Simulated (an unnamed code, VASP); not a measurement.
**Two plane-wave programs on HfBi2B4Cl**

```xyz
8
Lattice="3.7318 0.0000 0.0000 0.0000 3.7318 0.0000 0.0000 0.0000 8.6354" Properties=species:S:1:pos:R:3 pbc="T T T"
Cl    0.0000    0.0000    4.3177
Bi    1.8659    1.8659    6.2123
Bi    1.8659    1.8659    2.4231
B     1.8659    0.0000    7.3142
B     0.0000    1.8659    7.3142
B     1.8659    0.0000    1.3212
B     0.0000    1.8659    1.3212
Hf    0.0000    0.0000    0.0000
```

Alike in both runs: task single point; functional PBE; k mesh 9 × 9 × 4; no spin polarisation.

|  | VASP | unnamed code |
| --- | --- | --- |
| version | VASP 6.6.1 | unnamed code |
| potentials or method | VASP PAW PBE potentials, release 64 (Cl, Bi_d, B, Hf_pv), cutoff 500 eV | PAW plane waves |
| occupations | fermi-dirac, width 0.1 eV | fermi-dirac |
| valence electrons in the cell | 59 | 75 |

|  | VASP | unnamed code | unnamed code less VASP |
| --- | --- | --- | --- |
| rms of the force components (eV/Å) | 1.992 | 2.008 | +0.0152 |

Atom by atom the forces differ by 0.021 eV/Å (rms over components). VASP's potentials hold 59 valence electrons a cell and the unnamed code's 75, so a difference there can come from the potentials and not from the codes.

Neither program's run includes spin-orbit coupling.

How long it took:

- unnamed code: 60 s of wall time on 1 thread of an Intel Xeon 6975P-C (Granite Rapids), started by `dft run input.yaml --threads 1 --pin off --max-ram 2560MiB --backend cpu --events-out ev --progress --plain --runs-dir out`.

Each time is that of a single run on a shared host, so it is rough. A run may also have computed things that aren't shown. The unnamed code was a development build.
